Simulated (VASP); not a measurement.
# Ta3N (Pm-3m) in VASP: a series of runs

The runs below take Ta3N through relaxation of cell and atoms, single point, with PBE.

All numbers are computed with VASP 6.6.1; they aren't measurements. Logs are shortened: lines on timing, memory, paths and dates and some standing lists are left out, and cuts for length are marked.

## 1. The cell of the first run

Symmetry: Pm-3m, No. 221, cubic system. The conventional cell has a = 4.070 Å, b = 4.070 Å, c = 4.070 Å, α = 90.00°, β = 90.00°, γ = 90.00°. Within 2.7 Å of Ta (site symmetry 4/mmm) lie 2 N at 2.03 Å. Within 2.7 Å of N (site symmetry m-3m) lie 6 Ta at 2.03 Å.

## 2. Relaxation of cell and atoms, PBE

INCAR reads:

```
  ALGO = Normal
  EDIFF = 1E-7
  EDIFFG = -0.04
  ENCUT = 600
  GGA = PE
  GGA_COMPAT = False
  IBRION = 2
  ISIF = 3
  ISMEAR = 0
  LASPH = True
  LCHARG = False
  LREAL = False
  LWAVE = False
  NELM = 120
  NELMIN = 4
  NSW = 90
  PREC = Accurate
  SIGMA = 0.1
```

KPOINTS reads:

```
k-points
0
Gamma
  4 4 4
```

POSCAR reads:

```
Ta3N
1.0
    4.0696946660      0.0000000000      0.0000000000
    0.0000000000      4.0696946660      0.0000000000
    0.0000000000      0.0000000000      4.0696946660
Ta N
3 1
Direct
    0.5000000000      0.0000000000      0.0000000000
    0.0000000000      0.5000000000      0.0000000000
    0.0000000000      0.0000000000      0.5000000000
    0.0000000000      0.0000000000      0.0000000000
```

Potentials or basis: VASP PAW PBE potentials, release 64 (Ta_pv, N).

Launch:

```console
cat potpaw_PBE.64/Ta_pv/POTCAR potpaw_PBE.64/N/POTCAR > POTCAR
mpirun -np 1 vasp_std > vasp.out
```

OUTCAR:

```text
EDIFF = 1E-7
   EDIFFG = -0.04
   ENCUT = 600
   GGA = PE
   IBRION = 2
   ISIF = 3
   ISMEAR = 0
   LASPH = True
   LREAL = False
   NELM = 120
   NELMIN = 4
   NSW = 90
   PREC = Accurate

 ion  position               nearest neighbor table
   1  0.500  0.000  0.000-   4 2.03   4 2.03   2 2.88   3 2.88   2 2.88   2 2.88   3 2.88   3 2.88
                             3 2.88   2 2.88
   2  0.000  0.500  0.000-   4 2.03   4 2.03   1 2.88   3 2.88   1 2.88   3 2.88   3 2.88   3 2.88
                             1 2.88   1 2.88
   3  0.000  0.000  0.500-   4 2.03   4 2.03   1 2.88   1 2.88   2 2.88   2 2.88   2 2.88   2 2.88
                             1 2.88   1 2.88
   4  0.000  0.000  0.000-   1 2.03   2 2.03   3 2.03   3 2.03   2 2.03   1 2.03

  LATTYP: Found a simple cubic cell.
 ALAT       =     4.0696946660

  Lattice vectors:

 A1 = (   4.0696946660,   0.0000000000,   0.0000000000)
 A2 = (   0.0000000000,   4.0696946660,   0.0000000000)
 A3 = (   0.0000000000,   0.0000000000,   4.0696946660)

Analysis of symmetry for initial positions (statically):
=====================================================================
 Subroutine PRICEL returns:
 Original cell was already a primitive cell.

 Routine SETGRP: Setting up the symmetry group for a
 simple cubic supercell.

 Subroutine GETGRP returns: Found 48 space group operations
 (whereof 48 operations were pure point group operations)
 out of a pool of 48 trial point group operations.

The static configuration has the point symmetry O_h .

Analysis of symmetry for dynamics (positions and initial velocities):
=====================================================================
 Subroutine PRICEL returns:
 Original cell was already a primitive cell.

 Routine SETGRP: Setting up the symmetry group for a
 simple cubic supercell.

 Subroutine GETGRP returns: Found 48 space group operations
 (whereof 48 operations were pure point group operations)
 out of a pool of 48 trial point group operations.

The dynamic configuration has the point symmetry O_h .

 Subroutine INISYM returns: Found 48 space group operations
 (whereof 48 operations are pure point group operations),
 and found     1 'primitive' translations

----------------------------------------------------------------------------------------

                                     Primitive cell

  volume of cell :      67.4040

  direct lattice vectors                    reciprocal lattice vectors
     4.069694666  0.000000000  0.000000000     0.245718680  0.000000000  0.000000000
     0.000000000  4.069694666  0.000000000     0.000000000  0.245718680  0.000000000
[... 82 lines left out ...]
   POTIM  = 0.5000    time-step for ionic-motion
   TEBEG  =    0.0;   TEEND  =   0.0 temperature during run
   PSTRESS=    0.0 pullay stress
   NELECT =      38.0000    total number of electrons
   NUPDOWN=      -1.0000    fix difference up-down
   EMIN   =  10.00;   EMAX   =-10.00  energy-range for DOS
   EFERMI =   0.00;   METHOD = LEGACY
   ISMEAR =     0;   SIGMA  =   0.10  broadening in eV -4-tet -1-fermi 0-gaus
   EFERMI_NEDOS =   21; number of points for ismear=-14 and -15
   IALGO  =     38    algorithm
   IMIX   =      4    mixing-type and parameters
     AMIX     =   0.40;   BMIX     =  1.00
     AMIX_MAG =   1.60;   BMIX_MAG =  1.00
  volume/ion in A,a.u.               =      16.85       113.72
  Fermi-wavevector in a.u.,A,eV,Ry     =   1.352407  2.555679 24.885134  1.829006
  Thomas-Fermi vector in A             =   2.479749
   LORBIT       =      0    0 simple, 1 ext, 2 COOP (PROOUT), +10 PAW based schemes
   GGA     = PE    functional components
   LHFCALC =     F    Hartree Fock is set to
   AEXX    =    0.0000 exact exchange contribution
   IVDW    =     0    specifies the selected vdW correction
   LEPSILON=     F    determine dielectric tensor
   LRPA    =     F    only Hartree local field effects (RPA)
 conjugate gradient relaxation of ions
 non-spin polarized calculation
 Gauss-broadening in eV      SIGMA  =   0.10
  energy-cutoff  :      600.00
  volume of cell :       67.40
 maximum number of plane-waves:      2301
 NGX is ok and might be reduce to    36

--------------------------------------- Ionic step        1  -------------------------------------------

 number of electron      37.9999994 magnetization

 Free energy of the ion-electron system (eV)
  ---------------------------------------------------
  ext. energy  EPLUGINS =         0.00000000
  ---------------------------------------------------
  free energy    TOTEN  =       -42.18489497 eV

  energy without entropy =      -42.17173134  energy(sigma->0) =      -42.17831315

------------------------ aborting loop because EDIFF is reached ----------------------------------------

  FORCE on cell =-STRESS in cart. coord.  units (eV):
  Direction    XX          YY          ZZ          XY          YZ          ZX
  --------------------------------------------------------------------------------------
  -------------------------------------------------------------------------------------
  Total        8.9708236      8.9708236      8.9708236      0.0000000     -0.0000000     -0.0000000
  in kB      213.2344740    213.2344740    213.2344740      0.0000000     -0.0000000     -0.0000000
  external PRESSURE =     213.2344740 kB  Pullay stress =       0.0000000 kB
[... 25 lines left out ...]
--------------------------------------- Ionic step        2  -------------------------------------------

 number of electron      37.9999991 magnetization

 E-fermi :   2.9139     XC(G=0): -10.3384

 val. band max:        2.8944233207   @ k =   0.5000   0.5000   0.5000
 cond. band min:       3.0710044329   @ k =   0.5000   0.2500   0.0000
 fundamental gap:      0.1765811123
 Fermi energy:         2.9138812606

 k-point     1 :       0.0000    0.0000    0.0000
  band No.  band energies     occupation
      1     -32.2528      2.00000
      2     -32.2528      2.00000
      3     -32.2528      2.00000
      4     -32.0207      2.00000
      5     -32.0207      2.00000
      6     -32.0207      2.00000
[... 324 lines left out ...]
--------------------------------------- Ionic step        4  -------------------------------------------

 number of electron      38.0000009 magnetization

 Free energy of the ion-electron system (eV)
  ---------------------------------------------------
  ext. energy  EPLUGINS =         0.00000000
  ---------------------------------------------------
  free energy    TOTEN  =       -42.58987144 eV

  energy without entropy =      -42.57303574  energy(sigma->0) =      -42.58145359

 E-fermi :   4.3996     XC(G=0): -11.3234

 val. band max:        4.3408020086   @ k =   0.5000   0.2500   0.2500
 cond. band min:       4.4177467513   @ k =   0.5000   0.5000   0.2500
 fundamental gap:      0.0769447427
 Fermi energy:         4.3996132584

 k-point     1 :       0.0000    0.0000    0.0000
  band No.  band energies     occupation
      1     -30.6256      2.00000
      2     -30.6256      2.00000
      3     -30.6256      2.00000
      4     -30.0376      2.00000
      5     -30.0376      2.00000
      6     -30.0376      2.00000
[... 280 lines left out ...]
  FREE ENERGIE OF THE ION-ELECTRON SYSTEM (eV)
  ---------------------------------------------------
  free  energy   TOTEN  =       -42.5898714387 eV

  energy  without entropy=      -42.5730357409  energy(sigma->0) =      -42.58145359

 reached required accuracy - stopping structural energy minimisation
```

OSZICAR:

```text
N       E                     dE             d eps       ncg     rms          rms(c)
DAV:   1     0.368144480768E+03    0.36814E+03   -0.23931E+04   460   0.189E+03
DAV:   2    -0.286307731111E+02   -0.39678E+03   -0.39197E+03   530   0.499E+02
DAV:   3    -0.465588358995E+02   -0.17928E+02   -0.17762E+02   593   0.951E+01
[... 45 lines left out ...]
DAV:   5    -0.425898723799E+02   -0.19144E-04   -0.69251E-05   538   0.465E-02    0.165E-02
DAV:   6    -0.425898719661E+02    0.41375E-06   -0.38941E-05   589   0.333E-02    0.643E-03
DAV:   7    -0.425898712517E+02    0.71444E-06   -0.37784E-06   518   0.136E-02    0.635E-03
DAV:   8    -0.425898714331E+02   -0.18145E-06   -0.13753E-06   474   0.704E-03    0.689E-04
DAV:   9    -0.425898714387E+02   -0.56016E-08   -0.36257E-08   251   0.150E-03
   4 F= -.42589871E+02 E0= -.42581454E+02  d E =-.404976E+00
```

CONTCAR:

```text
Ta3N
   1.00000000000000
     4.1998182207267147    0.0000000000000000   -0.0000000000000000
     0.0000000000000000    4.1998182207267147    0.0000000000000000
    -0.0000000000000000   -0.0000000000000000    4.1998182207267147
  Ta              N
     3     1
Direct
     0.5000000000000000    0.0000000000000000    0.0000000000000000
     0.0000000000000000    0.5000000000000000    0.0000000000000000
     0.0000000000000000    0.0000000000000000    0.5000000000000000
     0.0000000000000000    0.0000000000000000    0.0000000000000000

  0.00000000E+00  0.00000000E+00  0.00000000E+00
  0.00000000E+00  0.00000000E+00  0.00000000E+00
  0.00000000E+00  0.00000000E+00  0.00000000E+00
  0.00000000E+00  0.00000000E+00  0.00000000E+00
```

Run time: 92 s. Hardware: 1 thread of Intel Xeon (Emerald Rapids), shared host; peak memory 0.22 GiB.

What came out:

- Free energy: -42.5899 eV
- Relaxed volume: 18.52 Å³/atom
- Relaxed cell: a = 4.200 Å, b = 4.200 Å, c = 4.200 Å, α = 90.00°, β = 90.00°, γ = 90.00°
- Space group after relaxing (to 0.1 Å): Pm-3m (No. 221)
- Energy gained by relaxing: 101.2 meV/atom
- Ionic steps: 4
- Pressure after relaxing: -0.2 GPa
- Band gap on the k mesh: zero (bands 19 and 20 overlap by 0.11 eV)

Step by step:
```tsv
step	energy change (eV)	largest force (eV/Å)	pressure (GPa)	volume (Å³)
1	0.0000	0.0000	21.32	67.40
2	1.2770	0.0000	-25.11	91.73
3	-0.4028	0.0000	-1.33	74.55
4	-0.4050	0.0000	-0.16	74.08
```

Final structure:
```
CELL_PARAMETERS angstrom
4.19982 0.00000 0.00000
0.00000 4.19982 0.00000
0.00000 0.00000 4.19982
ATOMIC_POSITIONS crystal
Ta 0.50000 0.00000 0.00000
Ta 0.00000 0.50000 0.00000
Ta 0.00000 0.00000 0.50000
N 0.00000 0.00000 0.00000
```

Caveat: the k points lie up to 0.37 Å⁻¹ apart in the final cell; spin-orbit coupling is left out, which moves the levels of the heavy elements.

## 3. Single point, PBE

This run uses another cell than the first one, of 15.58 Å³/atom.

INCAR reads:

```
SYSTEM = Ta3N
PREC = Accurate
ENCUT = 600
EDIFF = 1E-6
ISMEAR = 0
SIGMA = 0.1
LREAL = .FALSE.
LASPH = .TRUE.
NELM = 120
ALGO = Normal
ISIF = 2
LWAVE = .FALSE.
LCHARG = .FALSE.
GGA = PE
NBANDS = 27
GGA_COMPAT = .FALSE.
```

KPOINTS reads:

```
regular mesh
0
G
  12 12 12
  0 0 0
```

POSCAR reads:

```
Ta3N
1.0
    3.9648080613      0.0000000000      0.0000000000
    0.0000000000      3.9648080613      0.0000000000
    0.0000000000      0.0000000000      3.9648080613
Ta N
3 1
Direct
    0.0000000000      0.5000000000      0.5000000000
    0.5000000000      0.0000000000      0.5000000000
    0.5000000000      0.5000000000      0.0000000000
    0.0000000000      0.0000000000      0.0000000000
```

Potentials or basis: VASP PAW PBE potentials, release 64 (Ta_pv, N).

Launch:

```console
cat potpaw_PBE.64/Ta_pv/POTCAR potpaw_PBE.64/N/POTCAR > POTCAR
mpirun -np 1 vasp_std > vasp.out
```

OUTCAR:

```text
SYSTEM = Ta3N
   PREC = Accurate
   ENCUT = 600
   EDIFF = 1E-6
   ISMEAR = 0
   LREAL = .FALSE.
   LASPH = .TRUE.
   NELM = 120
   ISIF = 2
   GGA = PE

 ion  position               nearest neighbor table
   1  0.000  0.500  0.500-   2 2.80   3 2.80   3 2.80   2 2.80   2 2.80   3 2.80   3 2.80   2 2.80

   2  0.500  0.000  0.500-   1 2.80   3 2.80   3 2.80   1 2.80   3 2.80   3 2.80   1 2.80   1 2.80

   3  0.500  0.500  0.000-   1 2.80   2 2.80   1 2.80   2 2.80   2 2.80   2 2.80   1 2.80   1 2.80

   4  0.000  0.000  0.000-

  LATTYP: Found a simple cubic cell.
 ALAT       =     3.9648080613

  Lattice vectors:

 A1 = (   3.9648080613,   0.0000000000,   0.0000000000)
 A2 = (   0.0000000000,   3.9648080613,   0.0000000000)
 A3 = (   0.0000000000,   0.0000000000,   3.9648080613)

Analysis of symmetry for initial positions (statically):
=====================================================================
 Subroutine PRICEL returns:
 Original cell was already a primitive cell.

 Routine SETGRP: Setting up the symmetry group for a
 simple cubic supercell.

 Subroutine GETGRP returns: Found 48 space group operations
 (whereof 48 operations were pure point group operations)
 out of a pool of 48 trial point group operations.

The static configuration has the point symmetry O_h .

Analysis of symmetry for dynamics (positions and initial velocities):
=====================================================================
 Subroutine PRICEL returns:
 Original cell was already a primitive cell.

 Routine SETGRP: Setting up the symmetry group for a
 simple cubic supercell.

 Subroutine GETGRP returns: Found 48 space group operations
 (whereof 48 operations were pure point group operations)
 out of a pool of 48 trial point group operations.

The dynamic configuration has the point symmetry O_h .

 Subroutine INISYM returns: Found 48 space group operations
[... 112 lines left out ...]
   NELECT =      38.0000    total number of electrons
   NUPDOWN=      -1.0000    fix difference up-down
   EMIN   =  10.00;   EMAX   =-10.00  energy-range for DOS
   EFERMI =   0.00;   METHOD = LEGACY
   ISMEAR =     0;   SIGMA  =   0.10  broadening in eV -4-tet -1-fermi 0-gaus
   EFERMI_NEDOS =   21; number of points for ismear=-14 and -15
   IALGO  =     38    algorithm
   IMIX   =      4    mixing-type and parameters
     AMIX     =   0.40;   BMIX     =  1.00
     AMIX_MAG =   1.60;   BMIX_MAG =  1.00
  volume/ion in A,a.u.               =      15.58       105.15
  Fermi-wavevector in a.u.,A,eV,Ry     =   1.388185  2.623288 26.219192  1.927056
  Thomas-Fermi vector in A             =   2.512335
   LORBIT       =      0    0 simple, 1 ext, 2 COOP (PROOUT), +10 PAW based schemes
   GGA     = PE    functional components
   LHFCALC =     F    Hartree Fock is set to
   AEXX    =    0.0000 exact exchange contribution
   IVDW    =     0    specifies the selected vdW correction
   LEPSILON=     F    determine dielectric tensor
   LRPA    =     F    only Hartree local field effects (RPA)
 non-spin polarized calculation
 Gauss-broadening in eV      SIGMA  =   0.10
  energy-cutoff  :      600.00
  volume of cell :       62.33
 maximum number of plane-waves:      2103
 NGX is ok and might be reduce to    32

 number of electron      37.9999997 magnetization

 Free energy of the ion-electron system (eV)
  ---------------------------------------------------
  ext. energy  EPLUGINS =         0.00000000
  ---------------------------------------------------
  free energy    TOTEN  =       -39.79842969 eV

  energy without entropy =      -39.78097528  energy(sigma->0) =      -39.78970249

 E-fermi :   5.8487     XC(G=0): -12.4603

 val. band max:        5.8373646367   @ k =   0.5000   0.5000   0.1667
 cond. band min:       5.8505470801   @ k =   0.5000   0.3333   0.0833
 fundamental gap:      0.0131824434
 Fermi energy:         5.8487108707

 k-point     1 :       0.0000    0.0000    0.0000
  band No.  band energies     occupation
      1     -28.8492      2.00000
      2     -28.8492      2.00000
      3     -28.8492      2.00000
      4     -28.1523      2.00000
      5     -28.1523      2.00000
      6     -28.1523      2.00000
[... 709 lines left out ...]
     26       9.0465      0.00000
     27       9.6764      0.00000

 [... further k-points ...]
[... 5 lines left out ...]
  --------------------------------------------------------------------------------------
  -------------------------------------------------------------------------------------
  Total        0.0555283      0.0555283      0.0555283     -0.0000000     -0.0000000      0.0000000
  in kB        1.4274431      1.4274431      1.4274431     -0.0000000     -0.0000000      0.0000000
  external PRESSURE =       1.4274431 kB  Pullay stress =       0.0000000 kB

 VOLUME and BASIS-vectors are now :
 -----------------------------------------------------------------------------
  energy-cutoff  :      600.00
  volume of cell :       62.33
      direct lattice vectors                 reciprocal lattice vectors
     3.964808061  0.000000000  0.000000000     0.252219019  0.000000000  0.000000000
     0.000000000  3.964808061  0.000000000     0.000000000  0.252219019  0.000000000
     0.000000000  0.000000000  3.964808061     0.000000000  0.000000000  0.252219019

 POSITION                                       TOTAL-FORCE (eV/Angst)
 -----------------------------------------------------------------------------------
      0.00000      1.98240      1.98240         0.000000      0.000000      0.000000
      1.98240      0.00000      1.98240         0.000000      0.000000      0.000000
      1.98240      1.98240      0.00000         0.000000      0.000000      0.000000
      0.00000      0.00000      0.00000         0.000000      0.000000      0.000000
 -----------------------------------------------------------------------------------
    total drift:                                0.000000     -0.000000     -0.000000

  FREE ENERGIE OF THE ION-ELECTRON SYSTEM (eV)
  ---------------------------------------------------
  free  energy   TOTEN  =       -39.7984296948 eV

  energy  without entropy=      -39.7809752828  energy(sigma->0) =      -39.78970249
```

OSZICAR:

```text
N       E                     dE             d eps       ncg     rms          rms(c)
DAV:   1     0.352680533840E+03    0.35268E+03   -0.22743E+04  4536   0.162E+03
DAV:   2    -0.256258807406E+02   -0.37831E+03   -0.36885E+03  5186   0.448E+02
DAV:   3    -0.413428509127E+02   -0.15717E+02   -0.15154E+02  5743   0.821E+01
DAV:   4    -0.416991695135E+02   -0.35632E+00   -0.35155E+00  5810   0.113E+01
DAV:   5    -0.417046069463E+02   -0.54374E-02   -0.54271E-02  5867   0.126E+00    0.229E+01
DAV:   6    -0.406198472276E+02    0.10848E+01   -0.73574E+00  6346   0.160E+01    0.128E+01
DAV:   7    -0.399358511935E+02    0.68400E+00   -0.26952E+00  6288   0.768E+00    0.767E+00
DAV:   8    -0.397997694168E+02    0.13608E+00   -0.66483E-01  5695   0.529E+00    0.807E-01
DAV:   9    -0.397987193591E+02    0.10501E-02   -0.45991E-02  5913   0.114E+00    0.433E-01
DAV:  10    -0.397984513187E+02    0.26804E-03   -0.44825E-03  5752   0.464E-01    0.946E-02
DAV:  11    -0.397984285030E+02    0.22816E-04   -0.42454E-04  5847   0.141E-01    0.431E-02
DAV:  12    -0.397984314312E+02   -0.29282E-05   -0.30999E-05  5646   0.385E-02    0.914E-03
DAV:  13    -0.397984299174E+02    0.15138E-05   -0.29350E-06  4866   0.106E-02    0.260E-03
DAV:  14    -0.397984296948E+02    0.22258E-06   -0.13433E-07  2937   0.290E-03
   1 F= -.39798430E+02 E0= -.39789702E+02  d E =-.174544E-01
```

stdout:

```text
POSCAR found type information on POSCAR TaN
 POSCAR found :  2 types and       4 ions
 scaLAPACK will be used
 LDA part: xc-table for (Slater+PW92), standard interpolation
 POSCAR, INCAR and KPOINTS ok, starting setup
 FFT: planning ... GRIDC
 FFT: planning ... GRID_SOFT
 FFT: planning ... GRID
 WAVECAR not read
 entering main loop
```

Run time: 91 s. Hardware: 1 thread of Intel Xeon (Emerald Rapids), shared host; peak memory 0.28 GiB.

What came out:

```yaml
Free_energy: -39.7984 eV
Pressure: 0.1 GPa
Band_gap_on_the_k_mesh: zero (bands 19 and 20 overlap by 3.05 eV)
```

Levels at points of the mesh, in eV from the Fermi level:
```
           k point  band 16  band 17  band 18  band 19  band 20  band 21  band 22  band 23
(0.00, 0.00, 0.00)    -3.02    -2.76    -2.76    -2.76    -2.28     2.66     2.66     2.66
(0.50, 0.00, 0.00)    -0.85    -0.79    -0.05     0.20     0.20     1.10     1.10     1.23
(0.50, 0.50, 0.00)    -1.81    -1.27     0.37     0.37     1.38     1.45     1.45     1.64
(0.50, 0.50, 0.50)    -3.53    -0.74     0.05     0.05     0.05     1.65     2.18     2.18
```

Caveat: spin-orbit coupling is left out, which moves the levels of the heavy elements.

The gap in the log of VASP goes by the Fermi energy; the results here count the filled bands.